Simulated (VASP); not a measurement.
# GdO (P-6m2) in VASP: settings compared

The runs below take GdO through single point, with HSE06, PBE0.

All numbers are computed with VASP 6.6.1; they aren't measurements. Logs are shortened: lines on timing, memory, paths and dates and some standing lists are left out, and cuts for length are marked.

## Step 1: The cell of the first run

It takes space group P-6m2 (No. 187, hexagonal). The conventional cell has a = 3.316 Å, b = 3.316 Å, c = 3.207 Å, α = 90.00°, β = 90.00°, γ = 120.00°. Gd (site symmetry -6m2) has 6 O at 2.50 Å and 8 Gd at 3.21 to 3.32 Å within 3.4 Å. O (site symmetry -6m2) has 6 Gd at 2.50 Å and 8 O at 3.21 to 3.32 Å within 3.4 Å.

## Step 2: Single point, HSE06, collinear spin, ferromagnetic start

Contents of POSCAR:

```
GdO
1.0
    3.3161321487      0.0000000000      0.0000000000
   -1.6580660743      2.8718546831      0.0000000000
    0.0000000000      0.0000000000      3.2070716795
Gd O
1 1
Direct
    0.0000000000      0.0000000000      0.0000000000
    0.6666666667      0.3333333333      0.5000000000
```

Contents of INCAR.step1:

```
SYSTEM = GdO
PREC     = Accurate       ! precision mode
ENCUT    = 520            ! plane-wave cutoff, eV
EDIFF    = 1E-5           ! SCF threshold, eV
ISMEAR   = -1             ! smearing method
SIGMA    = 0.05           ! smearing width, eV
LREAL    = .FALSE.        ! projectors in reciprocal space
LASPH    = .TRUE.         ! aspherical terms in the spheres
NELM     = 150            ! most SCF steps
ALGO     = Normal         ! electronic algorithm
ISIF     = 2              ! what is computed and relaxed
LWAVE    = .TRUE.         ! write WAVECAR
LCHARG   = .FALSE.        ! write CHGCAR
ISPIN    = 2              ! spin polarisation
MAGMOM   = 7 0            ! initial moments
LORBIT   = 11             ! projections on sites
LMAXMIX  = 6              ! l up to which the mixer works
GGA      = PE             ! functional
NBANDS   = 23             ! bands
KPAR     = 2
```

Contents of INCAR.step2:

```
SYSTEM = GdO
PREC     = Accurate       ! precision mode
ENCUT    = 520            ! plane-wave cutoff, eV
EDIFF    = 1E-7           ! SCF threshold, eV
ISMEAR   = -1             ! smearing method
SIGMA    = 0.05           ! smearing width, eV
LREAL    = .FALSE.        ! projectors in reciprocal space
LASPH    = .TRUE.         ! aspherical terms in the spheres
NELM     = 150            ! most SCF steps
ALGO     = Normal         ! electronic algorithm
ISIF     = 2              ! what is computed and relaxed
LWAVE    = .FALSE.        ! write WAVECAR
LCHARG   = .FALSE.        ! write CHGCAR
ISPIN    = 2              ! spin polarisation
MAGMOM   = 7 0            ! initial moments
LORBIT   = 11             ! projections on sites
LMAXMIX  = 6              ! l up to which the mixer works
GGA      = PE             ! functional
LHFCALC  = .TRUE.         ! exact exchange
HFSCREEN = 0.2079         ! screening, 1/A
PRECFOCK = Normal       
ISTART   = 1            
NBANDS   = 23             ! bands
KPAR     = 2
```

Contents of KPOINTS:

```
Automatic mesh
0
G
  5 5 5
  0 0 0
```

Potentials or basis: VASP PAW PBE potentials, release 64 (Gd, O).

Started as:

```console
$ cat potpaw_PBE.64/Gd/POTCAR potpaw_PBE.64/O/POTCAR > POTCAR
$ cp INCAR.step1 INCAR
$ mpirun -np 2 vasp_std > vasp.out
$ cp INCAR.step2 INCAR
$ mpirun -np 2 vasp_std > vasp.out
```

OUTCAR:

```text
SYSTEM = GdO
   PREC = Accurate
   ENCUT = 520
   EDIFF = 1E-7
   ISMEAR = -1
   LREAL = .FALSE.
   LASPH = .TRUE.
   NELM = 150
   ISIF = 2
   ISPIN = 2
   LORBIT = 11
   GGA = PE
   LHFCALC = .TRUE.
   HFSCREEN = 0.2079
   PRECFOCK = Normal
   ISTART = 1

 ion  position               nearest neighbor table
   1  0.000  0.000  0.000-   2 2.50   2 2.50   2 2.50   2 2.50   2 2.50   2 2.50
   2  0.667  0.333  0.500-   1 2.50   1 2.50   1 2.50   1 2.50   1 2.50   1 2.50

  LATTYP: Found a hexagonal cell.
 ALAT       =     3.3161321487
 C/A-ratio  =     0.9671121462

  Lattice vectors:

 A1 = (   3.3161321487,   0.0000000000,   0.0000000000)
 A2 = (  -1.6580660743,   2.8718546831,   0.0000000000)
 A3 = (   0.0000000000,   0.0000000000,   3.2070716795)

Analysis of symmetry for initial positions (statically):
=====================================================================
 Subroutine PRICEL returns:
 Original cell was already a primitive cell.

 Routine SETGRP: Setting up the symmetry group for a
 hexagonal supercell.

 Subroutine GETGRP returns: Found 12 space group operations
 (whereof 12 operations were pure point group operations)
 out of a pool of 24 trial point group operations.

The static configuration has the point symmetry D_3h.

Analysis of symmetry for dynamics (positions and initial velocities):
=====================================================================
 Subroutine PRICEL returns:
 Original cell was already a primitive cell.

 Routine SETGRP: Setting up the symmetry group for a
 hexagonal supercell.

 Subroutine GETGRP returns: Found 12 space group operations
 (whereof 12 operations were pure point group operations)
 out of a pool of 24 trial point group operations.

The dynamic configuration has the point symmetry D_3h.

Analysis of structural, dynamic, and magnetic symmetry:
=====================================================================
 Subroutine PRICEL returns:
 Original cell was already a primitive cell.

 Routine SETGRP: Setting up the symmetry group for a
 hexagonal supercell.

 Subroutine GETGRP returns: Found 12 space group operations
 (whereof 12 operations were pure point group operations)
 out of a pool of 24 trial point group operations.

The overall configuration has the point symmetry D_3h.

 Subroutine INISYM returns: Found 12 space group operations
 (whereof 12 operations are pure point group operations),
 and found     1 'primitive' translations

----------------------------------------------------------------------------------------

                                     Primitive cell

  volume of cell :      30.5424

  direct lattice vectors                    reciprocal lattice vectors
     3.316132149  0.000000000  0.000000000     0.301556137  0.174103517  0.000000000
    -1.658066074  2.871854683  0.000000000     0.000000000  0.348207034  0.000000000
     0.000000000  0.000000000  3.207071679     0.000000000  0.000000000  0.311810929

  length of vectors
     3.316132149  3.316132149  3.207071679     0.348207034  0.348207034  0.311810929

  position of ions in fractional coordinates (direct lattice)
     0.000000000  0.000000000  0.000000000
     0.666666667  0.333333333  0.500000000

  ion indices of the primitive-cell ions
   primitive index   ion index
                 1           1
                 2           2

----------------------------------------------------------------------------------------

 KPOINTS: Automatic mesh

Automatic generation of k-mesh.
 Grid dimensions read from file:
 generate k-points for:    5    5    5

 Generating k-lattice:

  Cartesian coordinates                     Fractional coordinates (reciprocal lattice)
     0.060311227  0.034820703  0.000000000     0.200000000  0.000000000  0.000000000
     0.000000000  0.069641407  0.000000000     0.000000000  0.200000000  0.000000000
     0.000000000  0.000000000  0.062362186     0.000000000  0.000000000  0.200000000

  Length of vectors
     0.069641407  0.069641407  0.062362186

  Shift w.r.t. Gamma in fractional coordinates (k-lattice)
     0.000000000  0.000000000  0.000000000

 Subroutine IBZKPT returns following result:
 ===========================================

 Found     15 irreducible k-points:

 Following reciprocal coordinates:
            Coordinates               Weight
  0.000000  0.000000  0.000000      1.000000
  0.200000 -0.000000  0.000000      6.000000
  0.400000  0.000000  0.000000      6.000000
  0.200000  0.200000  0.000000      6.000000
  0.400000  0.200000  0.000000      6.000000
  0.000000  0.000000  0.200000      2.000000
  0.200000 -0.000000  0.200000     12.000000
  0.400000  0.000000  0.200000     12.000000
  0.200000  0.200000  0.200000     12.000000
  0.400000  0.200000  0.200000     12.000000
  0.000000  0.000000  0.400000      2.000000
  0.200000 -0.000000  0.400000     12.000000
  0.400000  0.000000  0.400000     12.000000
  0.200000  0.200000  0.400000     12.000000
  0.400000  0.200000  0.400000     12.000000
   k-points           NKPTS =     15   k-points in BZ     NKDIM =    125   number of bands    NBANDS=     23
   number of dos      NEDOS =    301   number of ions     NIONS =      2
   total plane-waves  NPLWV =  18816
   dimension x,y,z NGX =    28 NGY =   28 NGZ =   24
   dimension x,y,z NGXF=    56 NGYF=   56 NGZF=   48
   ions per type =               1   1
   NGX,Y,Z   is equivalent  to a cutoff of  14.04, 14.04, 12.44 a.u.
   NGXF,Y,Z  is equivalent  to a cutoff of  28.07, 28.07, 24.88 a.u.
 SYSTEM =  GdO
   PREC   = accura    normal or accurate (medium, high low for compatibility)
   ISTART =      1    job   : 0-new  1-cont  2-samecut
   ICHARG =      0    charge: 1-file 2-atom 10-const
   ISPIN  =      2    spin polarized calculation?
   LNONCOLLINEAR =      F non collinear calculations
   LSORBIT =      F    spin-orbit coupling
   LASPH  =      T    aspherical Exc in radial PAW
   ENCUT  =  520.0 eV  38.22 Ry    6.18 a.u.   6.17  6.17  5.96*2*pi/ulx,y,z
   NELM   =    150;   NELMIN=  2; NELMDL=  0     # of ELM steps
   EDIFF  = 0.1E-06   stopping-criterion for ELM
   LREAL  =      F    real-space projection
   EDIFFG = 0.1E-05   stopping-criterion for IOM
   NSW    =      0    number of steps for IOM
   IBRION =     -1    ionic relax: 0-MD 1-quasi-New 2-CG
   NFREE  =      0    steps in history (QN), initial steepest desc. (CG)
   ISIF   =      2    stress and relaxation
   ISYM   =      3    0-nonsym 1-usesym 2-fastsym
   POTIM  = 0.5000    time-step for ionic-motion
   TEBEG  =    0.0;   TEEND  =   0.0 temperature during run
   PSTRESS=    0.0 pullay stress
   NELECT =      24.0000    total number of electrons
   NUPDOWN=      -1.0000    fix difference up-down
   EMIN   =  10.00;   EMAX   =-10.00  energy-range for DOS
   EFERMI =   0.00;   METHOD = LEGACY
   ISMEAR =    -1;   SIGMA  =   0.05  broadening in eV -4-tet -1-fermi 0-gaus
   EFERMI_NEDOS =   21; number of points for ismear=-14 and -15
   IALGO  =     38    algorithm
   IMIX   =      1    mixing-type and parameters
     AMIX     =   0.40;   BMIX     =  1.00
     AMIX_MAG =   1.60;   BMIX_MAG =  1.00
  volume/ion in A,a.u.               =      15.27       103.06
  Fermi-wavevector in a.u.,A,eV,Ry     =   1.510698  2.854805 31.051322  2.282208
  Thomas-Fermi vector in A             =   2.620853
   LORBIT       =     11    0 simple, 1 ext, 2 COOP (PROOUT), +10 PAW based schemes
   GGA     = PE    functional components
   LHFCALC =     T    Hartree Fock is set to
   PRECFOCK=normal    Normal, Fast or Accurate (Low or Medium for compatibility)
   ENCUT4O =  -1.0   cutoff for four orbital integrals eV
   NKREDX  =     1    reduce k-point grid by
   NKREDY  =     1    reduce k-point grid by
   NKREDZ  =     1    reduce k-point grid by
   AEXX    =    0.2500 exact exchange contribution
   HFSCREEN=    0.2079 screening length (either q_TF or 0.3 A-1)
   HFSCREENC=   0.2079 screening length for correlation (either q_TF or 0.3 A-1)
   ENCUTFOCK=  -1.0 apply spherical cutoff to Coloumb kernel
   IVDW    =     0    specifies the selected vdW correction
   LEPSILON=     F    determine dielectric tensor
   LRPA    =     F    only Hartree local field effects (RPA)
 spin polarized calculation
  energy-cutoff  :      520.00
  volume of cell :       30.54
 maximum number of plane-waves:       832
 NGX is ok and might be reduce to    28

 number of electron      24.0000000 magnetization       7.9828297

 Free energy of the ion-electron system (eV)
  ---------------------------------------------------
  ext. energy  EPLUGINS =         0.00000000
  ---------------------------------------------------
  free energy    TOTEN  =       -35.87707845 eV

  energy without entropy =      -35.87692705  energy(sigma->0) =      -35.87700275

 E-fermi :   5.7981     XC(G=0):  -9.4772

 val. band max:        5.6134665952   @ k =   0.0000   0.0000   0.0000
 cond. band min:       6.0640915251   @ k =   0.4000   0.0000   0.0000
 fundamental gap:      0.4506249299
 Fermi energy:         5.7980925040

 spin component 1

 k-point     1 :       0.0000    0.0000    0.0000
  band No.  band energies     occupation
      1     -43.4220      1.00000
      2     -19.1412      1.00000
      3     -19.0074      1.00000
      4     -19.0074      1.00000
      5     -16.5372      1.00000
      6      -2.8841      1.00000
[... 363 lines left out ...]
      6      -2.8409      1.00000
[... 15 lines left out ...]
     22      16.8343      0.00000
     23      18.1282      0.00000
 Fermi energy:         5.7980925040

 spin component 2

 k-point     1 :       0.0000    0.0000    0.0000
  band No.  band energies     occupation
      1     -39.7819      1.00000
      2     -16.5287      1.00000
      3     -16.3673      1.00000
      4     -16.0605      1.00000
      5     -16.0605      1.00000
      6      -0.1016      1.00000
[... 379 lines left out ...]
     22      18.7518      0.00000
     23      19.7309      0.00000

------------------------ aborting loop because EDIFF is reached ----------------------------------------

  FORCE on cell =-STRESS in cart. coord.  units (eV):
  Direction    XX          YY          ZZ          XY          YZ          ZX
  --------------------------------------------------------------------------------------
  -------------------------------------------------------------------------------------
  Total        0.0187242      0.0187242      0.0353424      0.0000000      0.0000000     -0.0000000
  in kB        0.9822261      0.9822261      1.8539736      0.0000000      0.0000000     -0.0000000
  external PRESSURE =       1.2728086 kB  Pullay stress =       0.0000000 kB

 VOLUME and BASIS-vectors are now :
 -----------------------------------------------------------------------------
  energy-cutoff  :      520.00
  volume of cell :       30.54
      direct lattice vectors                 reciprocal lattice vectors
     3.316132149  0.000000000  0.000000000     0.301556137  0.174103517  0.000000000
    -1.658066074  2.871854683  0.000000000     0.000000000  0.348207034  0.000000000
     0.000000000  0.000000000  3.207071679     0.000000000  0.000000000  0.311810929

 POSITION                                       TOTAL-FORCE (eV/Angst)
 -----------------------------------------------------------------------------------
      0.00000      0.00000      0.00000        -0.000000      0.000000      0.000000
      1.65807      0.95728      1.60354         0.000000     -0.000000      0.000000
 -----------------------------------------------------------------------------------
    total drift:                                0.000010     -0.000006     -0.000000

  FREE ENERGIE OF THE ION-ELECTRON SYSTEM (eV)
  ---------------------------------------------------
  free  energy   TOTEN  =       -35.8770784454 eV

  energy  without entropy=      -35.8769270472  energy(sigma->0) =      -35.87700275

 total charge

# of ion       s       p       d       f       tot
--------------------------------------------------
    1        2.028   5.651   0.615   6.964  15.257
    2        1.557   3.453   0.000   0.000   5.009
--------------------------------------------------
tot          3.585   9.103   0.615   6.964  20.266

 magnetization (x)

# of ion       s       p       d       f       tot
--------------------------------------------------
    1        0.010  -0.042   0.380   6.910   7.258
    2       -0.001  -0.044   0.000   0.000  -0.044
--------------------------------------------------
tot          0.009  -0.085   0.380   6.910   7.214
```

Run time: 54 min. Hardware: 2 MPI ranks of Intel Xeon Platinum 8375C at 2.90GHz (Ice Lake), shared host; peak memory 0.28 GiB.

What came out:

| Item | Value |
| --- | --- |
| Free energy | -35.8771 eV |
| Pressure | 0.1 GPa |
| Band gap on the k mesh | zero (filled and empty bands overlap) |
| Net moment | 7.98 μB per cell |
| Site moments | Gd +7.26; O -0.04 μB |
| Valence electrons inside the program's atomic spheres | Gd 15.26; O 5.01 |

Stress tensor (GPa, compression positive):
```
0.10 0.00 0.00
0.00 0.10 0.00
0.00 0.00 0.19
```

Caveat: the k points lie up to 0.44 Å⁻¹ apart, too coarse for converged energies and pressures of a metal; the PAW data sets were made with another functional, which shifts forces and pressure a little; spin-orbit coupling is left out, which moves the levels of the heavy elements; a cell with one magnetic atom can't hold antiferromagnetic order, which such compounds often take. The state reached can hang on the start; a lower one may exist.

(Part 1 of 2 ends here.)

The gap in the log of VASP goes by the Fermi energy; the results here count the filled bands.